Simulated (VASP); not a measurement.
# LaBe2 (P6/mmm) in VASP: further runs, part 2 of 2

VASP 6.6.1.

### Step 3. Relaxation of cell and atoms, PBE

This run uses another cell than the first one, of 14.84 Å³/atom.

File INCAR:

```
PREC = Accurate
ENCUT = 600
EDIFF = 1E-7
ISMEAR = 0
SIGMA = 0.2
LREAL = F
LASPH = T
NELM = 200
ALGO = Normal
ISIF = 3
LWAVE = F
LCHARG = F
GGA = PE
IBRION = 2
NSW = 36
EDIFFG = -0.08
GGA_COMPAT = F
NELMIN = 4
LMAXMIX = 6
```

File KPOINTS:

```
Automatic mesh
0
Gamma
  6 6 6
```

File POSCAR:

```
LaBe2
1.0
    4.0339760200      0.0000000000      0.0000000000
   -2.0169880100      3.4935257100      0.0000000000
    0.0000000000      0.0000000000      3.1598842600
La Be
1 2
Direct
    0.0000000000      0.0000000000      0.5000000000
    0.3333333300      0.6666666700      0.5000000000
    0.6666666700      0.3333333300      0.5000000000
```

Potentials or basis: VASP PAW PBE potentials, release 64 (La, Be).

Launch:

```console
cat potpaw_PBE.64/La/POTCAR potpaw_PBE.64/Be/POTCAR > POTCAR
mpirun -np 1 vasp_std > vasp.out
```

OUTCAR:

```text
PREC = Accurate
   ENCUT = 600
   EDIFF = 1E-7
   ISMEAR = 0
   LREAL = F
   LASPH = T
   NELM = 200
   ISIF = 3
   GGA = PE
   IBRION = 2
   NSW = 36
   EDIFFG = -0.08
   NELMIN = 4

 ion  position               nearest neighbor table
   1  0.000  0.000  0.500-   2 2.33   3 2.33   2 2.33   3 2.33   3 2.33   2 2.33
   2  0.333  0.667  0.500-   3 2.33   1 2.33   3 2.33   1 2.33   1 2.33   3 2.33
   3  0.667  0.333  0.500-   2 2.33   1 2.33   2 2.33   1 2.33   1 2.33   2 2.33

  LATTYP: Found a hexagonal cell.
 ALAT       =     4.0339760200
 C/A-ratio  =     0.7833175617

  Lattice vectors:

 A1 = (   4.0339760200,   0.0000000000,   0.0000000000)
 A2 = (  -2.0169880100,   3.4935257100,   0.0000000000)
 A3 = (   0.0000000000,   0.0000000000,   3.1598842600)

Analysis of symmetry for initial positions (statically):
=====================================================================
 Subroutine PRICEL returns:
 Original cell was already a primitive cell.

 Routine SETGRP: Setting up the symmetry group for a
 hexagonal supercell.

 Subroutine GETGRP returns: Found 24 space group operations
 (whereof 24 operations were pure point group operations)
 out of a pool of 24 trial point group operations.

The static configuration has the point symmetry D_6h.

Analysis of symmetry for dynamics (positions and initial velocities):
=====================================================================
 Subroutine PRICEL returns:
 Original cell was already a primitive cell.

 Routine SETGRP: Setting up the symmetry group for a
 hexagonal supercell.

 Subroutine GETGRP returns: Found 24 space group operations
 (whereof 24 operations were pure point group operations)
 out of a pool of 24 trial point group operations.

The dynamic configuration has the point symmetry D_6h.

 Subroutine INISYM returns: Found 24 space group operations
 (whereof 24 operations are pure point group operations),
 and found     1 'primitive' translations

----------------------------------------------------------------------------------------

                                     Primitive cell

  volume of cell :      44.5316

  direct lattice vectors                    reciprocal lattice vectors
     4.033976020  0.000000000  0.000000000     0.247894384  0.143121889  0.000000000
    -2.016988010  3.493525710  0.000000000     0.000000000  0.286243779  0.000000000
     0.000000000  0.000000000  3.159884260     0.000000000  0.000000000  0.316467287

  length of vectors
     4.033976020  4.033976019  3.159884260     0.286243779  0.286243779  0.316467287

  position of ions in fractional coordinates (direct lattice)
     0.000000000  0.000000000  0.500000000
     0.333333330  0.666666670  0.500000000
     0.666666670  0.333333330  0.500000000

  ion indices of the primitive-cell ions
   primitive index   ion index
                 1           1
                 2           2
                 3           3

----------------------------------------------------------------------------------------

 KPOINTS: Automatic mesh

Automatic generation of k-mesh.
 Grid dimensions read from file:
 generate k-points for:    6    6    6

 Generating k-lattice:

  Cartesian coordinates                     Fractional coordinates (reciprocal lattice)
     0.041315731  0.023853648  0.000000000     0.166666667  0.000000000  0.000000000
     0.000000000  0.047707296  0.000000000     0.000000000  0.166666667  0.000000000
     0.000000000  0.000000000  0.052744548     0.000000000  0.000000000  0.166666667

  Length of vectors
     0.047707296  0.047707296  0.052744548

  Shift w.r.t. Gamma in fractional coordinates (k-lattice)
     0.000000000  0.000000000  0.000000000

 Subroutine IBZKPT returns following result:
 ===========================================

 Found     28 irreducible k-points:

 Following reciprocal coordinates:
            Coordinates               Weight
  0.000000  0.000000  0.000000      1.000000
  0.166667  0.000000  0.000000      6.000000
  0.333333  0.000000  0.000000      6.000000
  0.500000  0.000000  0.000000      3.000000
  0.166667  0.166667  0.000000      6.000000
  0.333333  0.166667  0.000000     12.000000
[... 16 lines left out ...]
  0.166667  0.000000  0.500000      6.000000
  0.333333  0.000000  0.500000      6.000000
 [... further k-points ...]
   k-points           NKPTS =     28   k-points in BZ     NKDIM =     28   number of bands    NBANDS=     11
   number of dos      NEDOS =    301   number of ions     NIONS =      3
   total plane-waves  NPLWV =  28672
   dimension x,y,z NGX =    32 NGY =   32 NGZ =   28
   dimension x,y,z NGXF=    64 NGYF=   64 NGZF=   56
   ions per type =               1   2
   NGX,Y,Z   is equivalent  to a cutoff of  13.19, 13.19, 14.73 a.u.
   NGXF,Y,Z  is equivalent  to a cutoff of  26.38, 26.38, 29.46 a.u.
 SYSTEM =  unknown system
   PREC   = accura    normal or accurate (medium, high low for compatibility)
   ISTART =      0    job   : 0-new  1-cont  2-samecut
   ICHARG =      2    charge: 1-file 2-atom 10-const
   ISPIN  =      1    spin polarized calculation?
   LNONCOLLINEAR =      F non collinear calculations
   LSORBIT =      F    spin-orbit coupling
   LASPH  =      T    aspherical Exc in radial PAW
   ENCUT  =  600.0 eV  44.10 Ry    6.64 a.u.   8.06  8.06  6.31*2*pi/ulx,y,z
   NELM   =    200;   NELMIN=  4; NELMDL= -5     # of ELM steps
   EDIFF  = 0.1E-06   stopping-criterion for ELM
   LREAL  =      F    real-space projection
   EDIFFG = -.8E-01   stopping-criterion for IOM
   NSW    =     36    number of steps for IOM
   IBRION =      2    ionic relax: 0-MD 1-quasi-New 2-CG
   NFREE  =      1    steps in history (QN), initial steepest desc. (CG)
   ISIF   =      3    stress and relaxation
   ISYM   =      2    0-nonsym 1-usesym 2-fastsym
   POTIM  = 0.5000    time-step for ionic-motion
   TEBEG  =    0.0;   TEEND  =   0.0 temperature during run
   PSTRESS=    0.0 pullay stress
   NELECT =      15.0000    total number of electrons
   NUPDOWN=      -1.0000    fix difference up-down
   EMIN   =  10.00;   EMAX   =-10.00  energy-range for DOS
   EFERMI =   0.00;   METHOD = LEGACY
   ISMEAR =     0;   SIGMA  =   0.20  broadening in eV -4-tet -1-fermi 0-gaus
   EFERMI_NEDOS =   21; number of points for ismear=-14 and -15
   IALGO  =     38    algorithm
   IMIX   =      4    mixing-type and parameters
     AMIX     =   0.40;   BMIX     =  1.00
     AMIX_MAG =   1.60;   BMIX_MAG =  1.00
  volume/ion in A,a.u.               =      14.84       100.17
  Fermi-wavevector in a.u.,A,eV,Ry     =   1.139067  2.152524 17.653187  1.297473
  Thomas-Fermi vector in A             =   2.275770
   LORBIT       =      0    0 simple, 1 ext, 2 COOP (PROOUT), +10 PAW based schemes
   GGA     = PE    functional components
   LHFCALC =     F    Hartree Fock is set to
   AEXX    =    0.0000 exact exchange contribution
   IVDW    =     0    specifies the selected vdW correction
   LEPSILON=     F    determine dielectric tensor
   LRPA    =     F    only Hartree local field effects (RPA)
 conjugate gradient relaxation of ions
 non-spin polarized calculation
 Gauss-broadening in eV      SIGMA  =   0.20
  energy-cutoff  :      600.00
  volume of cell :       44.53
 maximum number of plane-waves:      1504
   NGX = 17   NGY = 17   NGZ = 13

--------------------------------------- Ionic step        1  -------------------------------------------

 number of electron      14.9999999 magnetization

 Free energy of the ion-electron system (eV)
  ---------------------------------------------------
  ext. energy  EPLUGINS =         0.00000000
  ---------------------------------------------------
  free energy    TOTEN  =        -6.90325695 eV

  energy without entropy =       -6.88192533  energy(sigma->0) =       -6.89259114

 E-fermi :   8.5882     XC(G=0): -10.4958

 val. band max:        8.5139754803   @ k =   0.3333   0.1667   0.3333
 cond. band min:       8.5932239538   @ k =   0.5000   0.0000   0.5000
 fundamental gap:      0.0792484735
 Fermi energy:         8.5881910696

 k-point     1 :       0.0000    0.0000    0.0000
  band No.  band energies     occupation
      1     -23.4575      2.00000
      2      -7.4985      2.00000
      3      -7.4985      2.00000
      4      -5.9262      2.00000
      5       2.8241      2.00000
      6       5.2129      2.00000
      7       5.2129      2.00000
      8       7.9378      2.00000
      9      10.0929      0.00000
     10      11.1932      0.00000
     11      11.4655      0.00000
[... 504 lines left out ...]
  energy  without entropy=       -9.3151631517  energy(sigma->0) =       -9.33274347

--------------------------------------- Ionic step        6  -------------------------------------------

 number of electron      15.0000003 magnetization

 Free energy of the ion-electron system (eV)
  ---------------------------------------------------
  ext. energy  EPLUGINS =         0.00000000
  ---------------------------------------------------
  free energy    TOTEN  =        -9.35256026 eV

  energy without entropy =       -9.32078381  energy(sigma->0) =       -9.33667203

 E-fermi :   5.3834     XC(G=0):  -9.1818

 val. band max:        5.2492387146   @ k =   0.3333   0.3333   0.3333
 cond. band min:       5.4036020842   @ k =   0.1667   0.1667   0.5000
 fundamental gap:      0.1543633695
 Fermi energy:         5.3834490421

 k-point     1 :       0.0000    0.0000    0.0000
  band No.  band energies     occupation
      1     -27.2069      2.00000
      2     -10.9748      2.00000
      3     -10.9748      2.00000
      4      -9.8661      2.00000
      5      -0.2026      2.00000
      6       3.2716      2.00000
      7       3.2716      2.00000
      8       4.8204      1.99993
      9       5.8768      0.00049
     10       7.3454      0.00000
     11       7.3454      0.00000
[... 352 lines left out ...]
  FREE ENERGIE OF THE ION-ELECTRON SYSTEM (eV)
  ---------------------------------------------------
  free  energy   TOTEN  =        -9.3525602642 eV

  energy  without entropy=       -9.3207838054  energy(sigma->0) =       -9.33667203

 reached required accuracy - stopping structural energy minimisation
```

CONTCAR:

```text
LaBe2
   1.00000000000000
     4.8126450994321459    0.0000000000000000    0.0000000000000000
    -2.4063225497160730    4.1678729130189671   -0.0000000000000000
    -0.0000000000000000   -0.0000000000000000    3.2217500807018866
  La              Be
     1     2
Direct
     0.0000000000000000    0.0000000000000000    0.5000000000000000
     0.3333333300000021    0.6666666699999979    0.5000000000000000
     0.6666666699999979    0.3333333300000021    0.5000000000000000

  0.00000000E+00  0.00000000E+00  0.00000000E+00
  0.00000000E+00  0.00000000E+00  0.00000000E+00
  0.00000000E+00  0.00000000E+00  0.00000000E+00
```

Wall time 93 s (1 thread of Intel Xeon 8481C, shared host); peak memory 0.2 GiB.

Results:

| Item | Value |
| --- | --- |
| Free energy | -9.3526 eV |
| Relaxed volume | 21.54 Å³/atom |
| Relaxed cell | a = 4.813 Å, b = 4.813 Å, c = 3.222 Å, α = 90.00°, β = 90.00°, γ = 120.00° |
| Space group after relaxing (to 0.1 Å) | P6/mmm (No. 191) |
| Energy gained by relaxing | 816.4 meV/atom |
| Ionic steps | 6 |
| Pressure after relaxing | -0.2 GPa |
| Band gap on the k mesh | zero (an odd number of electrons rules out a gap without spin polarisation) |

Stress tensor (GPa, compression positive):
```
-0.25  0.00  0.00
 0.00 -0.25  0.00
 0.00  0.00 -0.05
```

Step by step:
```csv
step,energy change (eV),largest force (eV/Å),pressure (GPa),volume (Å³)
1,0.0000,0.0000,36.34,44.53
2,-2.3263,0.0000,-3.77,68.81
3,-2.4432,0.0000,0.93,62.39
4,-2.4446,0.0000,0.29,63.08
5,-2.4471,0.0000,0.14,63.53
6,-2.4493,0.0000,-0.19,64.62
```

Final structure:
```
La Be
1.0
     4.81265    0.00000    0.00000
    -2.40632    4.16787    0.00000
     0.00000    0.00000    3.22175
La Be
1 2
Direct
  0.00000 0.00000 0.50000
  0.33333 0.66667 0.50000
  0.66667 0.33333 0.50000
```

Levels at points of the mesh, in eV from the Fermi level:
```csv
k point,band 6,band 7,band 8,band 9,band 10,band 11
"(0.00, 0.00, 0.00)",-2.11,-2.11,-0.56,0.49,1.96,1.96
"(0.50, 0.00, 0.00)",-3.00,-0.44,0.11,0.79,1.29,1.87
"(0.00, 0.00, 0.50)",-1.60,-0.91,-0.91,0.54,0.54,1.71
"(0.50, 0.00, 0.50)",-2.08,-0.64,0.08,0.23,1.15,2.03
```

Caveat: the volume moved by over 15 % at a fixed basis, so the end points are rough; spin-orbit coupling is left out, which moves the levels of the heavy elements.

The gap in the log of VASP goes by the Fermi energy; the results here count the filled bands.